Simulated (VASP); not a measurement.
A run of VASP 6.6.1 is set up as follows.

Contents of INCAR:

```
SYSTEM = SrO
PREC = Accurate ; ENCUT = 600
EDIFF = 1E-6 ; ISMEAR = 0
SIGMA = 0.01 ; LREAL = .FALSE.
LASPH = .TRUE. ; NELM = 120
ALGO = Normal ; ISIF = 2
LWAVE = .FALSE. ; LCHARG = .TRUE.
GGA = PE ; LELF = .TRUE.
LVHAR = .TRUE. ; NBANDS = 15
GGA_COMPAT = .FALSE.
```

Contents of KPOINTS:

```
regular mesh
0
G
  7 7 7
  0 0 0
```

The input POSCAR:

```
SrO
1.0
    0.0000000000      2.6248350492      2.6248350492
    2.6248350492      0.0000000000      2.6248350492
    2.6248350492      2.6248350492      0.0000000000
Sr O
1 1
Direct
    0.5000000000      0.5000000000      0.5000000000
    0.0000000000      0.0000000000      0.0000000000
```

Potentials or basis: VASP PAW PBE potentials, release 64 (Sr_sv, O).

Launch:

```bash
$ cat potpaw_PBE.64/Sr_sv/POTCAR potpaw_PBE.64/O/POTCAR > POTCAR
$ mpirun -np 1 vasp_std > vasp.out
```

(1) Estimate the band gap on the k mesh.

(2) Estimate the pressure.

Answers

(1) 3.38 eV (least direct gap 3.52 eV).

(2) -2.1 GPa.

Caveat: an odd mesh through Γ misses points on the zone boundary, where band edges can lie.

Run time: the PBE single point behind this (2 atoms in its input) took 11 s of wall time on one MPI rank of Intel Xeon 8481C. The host was shared, so the time is rough.
